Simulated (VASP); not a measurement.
# Al2O3 (R3m) in VASP: a series of runs

The runs below take Al2O3 through single point, with PBEsol.

Everything below comes from runs of VASP 6.6.1. Logs are shortened: lines on timing, memory, paths and dates and some standing lists are left out, and cuts for length are marked.

## Step 1: The cell of the first run

The structure is trigonal, space group R3m (No. 160). Conventional cell: a = 2.910 Å, b = 2.910 Å, c = 18.360 Å, α = 90.00°, β = 90.00°, γ = 120.00°. Al (site symmetry 3m) has 6 O at 1.94 to 1.97 Å within 2.6 Å. Al (site symmetry 3m) has 5 O at 1.68 to 2.08 Å within 2.2 Å. Within 2.2 Å of O (site symmetry 3m) lie 3 Al at 1.68 Å. O (site symmetry 3m) has 4 Al at 1.97 to 2.04 Å and 6 O at 2.61 to 2.67 Å within 2.7 Å. O (site symmetry 3m) has 4 Al at 1.94 to 2.08 Å and 6 O at 2.61 to 2.65 Å within 2.7 Å.

## Step 2: Single point, PBEsol

File INCAR:

```
SYSTEM = Al2O3
PREC = Accurate
ENCUT = 600
EDIFF = 1E-6
ISMEAR = 0
SIGMA = 0.05
LREAL = .FALSE.
LASPH = .TRUE.
NELM = 120
ALGO = Normal
ISIF = 2
LWAVE = .FALSE.
LCHARG = .FALSE.
GGA = PS
NBANDS = 20
GGA_COMPAT = .FALSE.
```

File KPOINTS:

```
regular mesh
0
G
  9 9 9
  0 0 0
```

File POSCAR:

```
Al2O3
1.0
    1.4551000000      0.8401023767      6.1199333333
   -1.4551000000      0.8401023767      6.1199333333
    0.0000000000     -1.6802047534      6.1199333333
Al O
2 3
Direct
    0.8070662345      0.8070662345      0.8070662345
    0.3067220637      0.3067220637      0.3067220637
    0.9717869623      0.9717869623      0.9717869623
    0.4178883852      0.4178883852      0.4178883852
    0.1935353343      0.1935353343      0.1935353343
```

Potentials or basis: VASP PAW PBE potentials, release 64 (Al, O).

On the command line:

```bash
$ cat potpaw_PBE.64/Al/POTCAR potpaw_PBE.64/O/POTCAR > POTCAR
$ mpirun -np 1 vasp_std > vasp.out
```

OUTCAR:

```text
SYSTEM = Al2O3
   PREC = Accurate
   ENCUT = 600
   EDIFF = 1E-6
   ISMEAR = 0
   LREAL = .FALSE.
   LASPH = .TRUE.
   NELM = 120
   ISIF = 2
   GGA = PS

 ion  position               nearest neighbor table
   1  0.807  0.807  0.807-   5 1.94   5 1.94   5 1.94   4 1.97   4 1.97   4 1.97
   2  0.307  0.307  0.307-   3 1.68   3 1.68   3 1.68   4 2.04   5 2.08
   3  0.972  0.972  0.972-   2 1.68   2 1.68   2 1.68
   4  0.418  0.418  0.418-   1 1.97   1 1.97   1 1.97   2 2.04
   5  0.194  0.194  0.194-   1 1.94   1 1.94   1 1.94   2 2.08

  LATTYP: Found a trigonal (rhomboedric) cell.
 ALAT       =     6.3463904715
 COS(alpha) =     0.8948614221

  Lattice vectors:

 A1 = (   1.4551000000,   0.8401023767,   6.1199333333)
 A2 = (  -1.4551000000,   0.8401023767,   6.1199333333)
 A3 = (   0.0000000000,  -1.6802047534,   6.1199333333)

Analysis of symmetry for initial positions (statically):
=====================================================================
 Subroutine PRICEL returns:
 Original cell was already a primitive cell.

 Routine SETGRP: Setting up the symmetry group for a
 trigonal (rhombohedral) supercell.

 Subroutine GETGRP returns: Found  6 space group operations
 (whereof  6 operations were pure point group operations)
 out of a pool of 12 trial point group operations.

The static configuration has the point symmetry C_3v.

Analysis of symmetry for dynamics (positions and initial velocities):
=====================================================================
 Subroutine PRICEL returns:
 Original cell was already a primitive cell.

 Routine SETGRP: Setting up the symmetry group for a
 trigonal (rhombohedral) supercell.

 Subroutine GETGRP returns: Found  6 space group operations
 (whereof  6 operations were pure point group operations)
 out of a pool of 12 trial point group operations.

The dynamic configuration has the point symmetry C_3v.

 Subroutine INISYM returns: Found  6 space group operations
 (whereof  6 operations are pure point group operations),
 and found     1 'primitive' translations

----------------------------------------------------------------------------------------

                                     Primitive cell

  volume of cell :      44.8872

  direct lattice vectors                    reciprocal lattice vectors
     1.455100000  0.840102377  6.119933333     0.343618995  0.198388519  0.054466824
    -1.455100000  0.840102377  6.119933333    -0.343618995  0.198388519  0.054466824
     0.000000000 -1.680204753  6.119933333     0.000000000 -0.396777039  0.054466824

  length of vectors
     6.346390472  6.346390472  6.346390472     0.400498007  0.400498007  0.400498007

  position of ions in fractional coordinates (direct lattice)
     0.807066234  0.807066234  0.807066234
     0.306722064  0.306722064  0.306722064
     0.971786962  0.971786962  0.971786962
     0.417888385  0.417888385  0.417888385
     0.193535334  0.193535334  0.193535334

  ion indices of the primitive-cell ions
   primitive index   ion index
                 1           1
                 2           2
                 3           3
                 4           4
                 5           5

----------------------------------------------------------------------------------------

 KPOINTS: regular mesh

Automatic generation of k-mesh.
 Grid dimensions read from file:
 generate k-points for:    9    9    9

 Generating k-lattice:

  Cartesian coordinates                     Fractional coordinates (reciprocal lattice)
     0.038179888  0.022043169  0.006051869     0.111111111  0.000000000  0.000000000
    -0.038179888  0.022043169  0.006051869     0.000000000  0.111111111  0.000000000
     0.000000000 -0.044086338  0.006051869     0.000000000  0.000000000  0.111111111

  Length of vectors
     0.044499779  0.044499779  0.044499779

  Shift w.r.t. Gamma in fractional coordinates (k-lattice)
     0.000000000  0.000000000  0.000000000

 Subroutine IBZKPT returns following result:
 ===========================================

 Found     85 irreducible k-points:

 Following reciprocal coordinates:
            Coordinates               Weight
  0.000000  0.000000  0.000000      1.000000
  0.111111  0.000000  0.000000      6.000000
  0.222222 -0.000000  0.000000      6.000000
  0.333333 -0.000000  0.000000      6.000000
  0.444444 -0.000000  0.000000      6.000000
  0.111111  0.111111  0.000000      6.000000
[... 16 lines left out ...]
 -0.333333  0.333333  0.000000      6.000000
  0.444444  0.444444  0.000000      6.000000
 [... further k-points ...]
   k-points           NKPTS =     85   k-points in BZ     NKDIM =     85   number of bands    NBANDS=     20
   number of dos      NEDOS =    301   number of ions     NIONS =      5
   total plane-waves  NPLWV = 157464
   dimension x,y,z NGX =    54 NGY =   54 NGZ =   54
   dimension x,y,z NGXF=   108 NGYF=  108 NGZF=  108
   ions per type =               2   3
   NGX,Y,Z   is equivalent  to a cutoff of  14.15, 14.15, 14.15 a.u.
   NGXF,Y,Z  is equivalent  to a cutoff of  28.29, 28.29, 28.29 a.u.
 SYSTEM =  Al2O3
   PREC   = accura    normal or accurate (medium, high low for compatibility)
   ISTART =      0    job   : 0-new  1-cont  2-samecut
   ICHARG =      2    charge: 1-file 2-atom 10-const
   ISPIN  =      1    spin polarized calculation?
   LNONCOLLINEAR =      F non collinear calculations
   LSORBIT =      F    spin-orbit coupling
   LASPH  =      T    aspherical Exc in radial PAW
   ENCUT  =  600.0 eV  44.10 Ry    6.64 a.u.  12.68 12.68 12.68*2*pi/ulx,y,z
   NELM   =    120;   NELMIN=  2; NELMDL= -5     # of ELM steps
   EDIFF  = 0.1E-05   stopping-criterion for ELM
   LREAL  =      F    real-space projection
   EDIFFG = 0.1E-04   stopping-criterion for IOM
   NSW    =      0    number of steps for IOM
   IBRION =     -1    ionic relax: 0-MD 1-quasi-New 2-CG
   NFREE  =      0    steps in history (QN), initial steepest desc. (CG)
   ISIF   =      2    stress and relaxation
   ISYM   =      2    0-nonsym 1-usesym 2-fastsym
   POTIM  = 0.5000    time-step for ionic-motion
   TEBEG  =    0.0;   TEEND  =   0.0 temperature during run
   PSTRESS=    0.0 pullay stress
   NELECT =      24.0000    total number of electrons
   NUPDOWN=      -1.0000    fix difference up-down
   EMIN   =  10.00;   EMAX   =-10.00  energy-range for DOS
   EFERMI =   0.00;   METHOD = LEGACY
   ISMEAR =     0;   SIGMA  =   0.05  broadening in eV -4-tet -1-fermi 0-gaus
   EFERMI_NEDOS =   21; number of points for ismear=-14 and -15
   IALGO  =     38    algorithm
   IMIX   =      4    mixing-type and parameters
     AMIX     =   0.40;   BMIX     =  1.00
     AMIX_MAG =   1.60;   BMIX_MAG =  1.00
  volume/ion in A,a.u.               =       8.98        60.58
  Fermi-wavevector in a.u.,A,eV,Ry     =   1.328733  2.510940 24.021497  1.765530
  Thomas-Fermi vector in A             =   2.457948
   LORBIT       =      0    0 simple, 1 ext, 2 COOP (PROOUT), +10 PAW based schemes
   GGA     = PS    functional components
   LHFCALC =     F    Hartree Fock is set to
   AEXX    =    0.0000 exact exchange contribution
   IVDW    =     0    specifies the selected vdW correction
   LEPSILON=     F    determine dielectric tensor
   LRPA    =     F    only Hartree local field effects (RPA)
 non-spin polarized calculation
 Gauss-broadening in eV      SIGMA  =   0.05
  energy-cutoff  :      600.00
  volume of cell :       44.89
 maximum number of plane-waves:      1510
 NGX is ok and might be reduce to    54
   NGX = 25   NGY = 25   NGZ = 25

 number of electron      24.0000001 magnetization

 Free energy of the ion-electron system (eV)
  ---------------------------------------------------
  ext. energy  EPLUGINS =         0.00000000
  ---------------------------------------------------
  free energy    TOTEN  =       -38.46629483 eV

  energy without entropy =      -38.46629483  energy(sigma->0) =      -38.46629483

 E-fermi :   6.3704     XC(G=0): -11.6116

 val. band max:        6.0582887965   @ k =   0.0000   0.0000   0.0000
 cond. band min:      10.5175822548   @ k =   0.0000   0.0000   0.0000
 fundamental gap:      4.4592934582
 Fermi energy:         6.3703524415

 k-point     1 :       0.0000    0.0000    0.0000
  band No.  band energies     occupation
      1     -14.2575      2.00000
      2     -12.0072      2.00000
      3     -10.5424      2.00000
      4       1.0514      2.00000
      5       1.1783      2.00000
      6       1.5551      2.00000
[... 12 lines left out ...]
     19      21.1624      0.00000
     20      21.1641      0.00000

 k-point     2 :       0.1111    0.0000    0.0000
  band No.  band energies     occupation
      1     -14.1353      2.00000
      2     -11.8949      2.00000
      3     -10.4746      2.00000
      4       0.6171      2.00000
      5       1.0676      2.00000
      6       1.4904      2.00000
[... 12 lines left out ...]
     19      20.2585      0.00000
     20      21.4060      0.00000

 k-point     3 :       0.2222   -0.0000    0.0000
  band No.  band energies     occupation
      1     -13.8076      2.00000
      2     -11.5836      2.00000
      3     -10.3139      2.00000
      4      -0.3384      2.00000
      5       1.0051      2.00000
      6       1.3321      2.00000
[... 12 lines left out ...]
     19      20.3942      0.00000
     20      20.5742      0.00000

 k-point     4 :       0.3333   -0.0000    0.0000
  band No.  band energies     occupation
      1     -13.3964      2.00000
      2     -11.1546      2.00000
      3     -10.1777      2.00000
      4      -1.2937      2.00000
      5       0.8206      2.00000
      6       1.1616      2.00000
[... 429 lines left out ...]
 k-point    23 :      -0.3333    0.3333    0.0000
  band No.  band energies     occupation
      1     -12.9060      2.00000
      2     -10.4031      2.00000
      3     -10.2537      2.00000
      4      -1.0317      2.00000
      5      -0.8316      2.00000
      6       1.0249      2.00000
[... 12 lines left out ...]
     19      20.1095      0.00000
     20      20.3179      0.00000

 k-point    24 :       0.4444    0.4444    0.0000
  band No.  band energies     occupation
      1     -13.0965      2.00000
      2     -10.7757      2.00000
      3     -10.1804      2.00000
      4      -1.8202      2.00000
      5       0.2446      2.00000
      6       1.0379      2.00000
[... 12 lines left out ...]
     19      19.8383      0.00000
     20      21.1212      0.00000

 [... further k-points ...]

------------------------ aborting loop because EDIFF is reached ----------------------------------------

  FORCE on cell =-STRESS in cart. coord.  units (eV):
  Direction    XX          YY          ZZ          XY          YZ          ZX
  --------------------------------------------------------------------------------------
  -------------------------------------------------------------------------------------
  Total        5.5809796      5.5809796     -4.7878012      0.0000000      0.0000000      0.0000000
  in kB      199.2039865    199.2039865   -170.8927728      0.0000000      0.0000000      0.0000000
  external PRESSURE =      75.8384001 kB  Pullay stress =       0.0000000 kB

 VOLUME and BASIS-vectors are now :
 -----------------------------------------------------------------------------
  energy-cutoff  :      600.00
  volume of cell :       44.89
      direct lattice vectors                 reciprocal lattice vectors
     1.455100000  0.840102377  6.119933333     0.343618995  0.198388519  0.054466824
    -1.455100000  0.840102377  6.119933333    -0.343618995  0.198388519  0.054466824
     0.000000000 -1.680204753  6.119933333     0.000000000 -0.396777039  0.054466824

 POSITION                                       TOTAL-FORCE (eV/Angst)
 -----------------------------------------------------------------------------------
      0.00000      0.00000     14.81757         0.000000     -0.000000     -0.276018
      0.00000      0.00000      5.63136         0.000000      0.000000      0.237656
      0.00000      0.00000     17.84181         0.000000      0.000000     -0.021168
      0.00000      0.00000      7.67235         0.000000     -0.000000     -0.165244
      0.00000      0.00000      3.55327         0.000000      0.000000      0.224773
 -----------------------------------------------------------------------------------
    total drift:                                0.000000      0.000000     -0.000544

  FREE ENERGIE OF THE ION-ELECTRON SYSTEM (eV)
  ---------------------------------------------------
  free  energy   TOTEN  =       -38.4662948280 eV

  energy  without entropy=      -38.4662948280  energy(sigma->0) =      -38.46629483
```

Wall time 11 min (1 thread of Intel Xeon 8259CL, shared host); peak memory 0.4 GiB.

What came out:

* Free energy: -38.4663 eV
* Pressure: 7.6 GPa
* Largest force: 0.276 eV/Å
* Band gap on the k mesh: 4.46 eV

Forces in eV/Å, atoms in the order of the input:
```
Al   0.000  0.000 -0.276
Al   0.000  0.000  0.238
O    0.000  0.000 -0.021
O    0.000  0.000 -0.165
O    0.000  0.000  0.225
```

Levels at points of the mesh, in eV from the valence-band top:
| k point | band 9 | band 10 | band 11 | band 12 | band 13 | band 14 | band 15 | band 16 |
| --- | --- | --- | --- | --- | --- | --- | --- | --- |
| (0.00, 0.00, 0.00) | -1.19 | -0.40 | -0.40 | 0.00 | 4.46 | 7.98 | 8.30 | 12.76 |

Caveat: the cell stands under pressure; the PAW data sets were made with another functional, which shifts forces and pressure a little; an odd mesh through Γ misses points on the zone boundary, where band edges can lie.

(Part 1 of 2 ends here.)
